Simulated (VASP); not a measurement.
A run of VASP 6.6.1:

The input INCAR:

```
ALGO = Normal
EDIFF = 1E-6
ENCUT = 500
GGA = PS
GGA_COMPAT = F
ISIF = 2
ISMEAR = -1
LASPH = T
LCHARG = F
LREAL = F
LWAVE = F
NBANDS = 15
NELM = 120
PREC = Accurate
SIGMA = 0.05
```

The input KPOINTS:

```
k-points
0
Gamma
  6 6 6
```

Contents of POSCAR:

```
CsBr
1.0
    4.3825448296      0.0000000000      0.0000000000
    0.0000000000      4.3825448296      0.0000000000
    0.0000000000      0.0000000000      4.3825448296
Cs Br
1 1
Direct
    0.0000000000      0.0000000000      0.0000000000
    0.5000000000      0.5000000000      0.5000000000
```

Potentials or basis: VASP PAW PBE potentials, release 64 (Cs_sv, Br).

Command:

```sh
$ cat potpaw_PBE.64/Cs_sv/POTCAR potpaw_PBE.64/Br/POTCAR > POTCAR
$ mpirun -np 1 vasp_std > vasp.out
```

Hardware: 1 thread of Intel(R) Xeon(R) 6975P-C (Granite Rapids), with other jobs on the host.

**Question.** Estimate the wall time of this run.

**Answer.** Run time: 7.4 s on 1 thread of Intel(R) Xeon(R) 6975P-C (Granite Rapids), on a shared host, peak memory 0.18 GiB. Counts: scf iterations 12, k points 20.
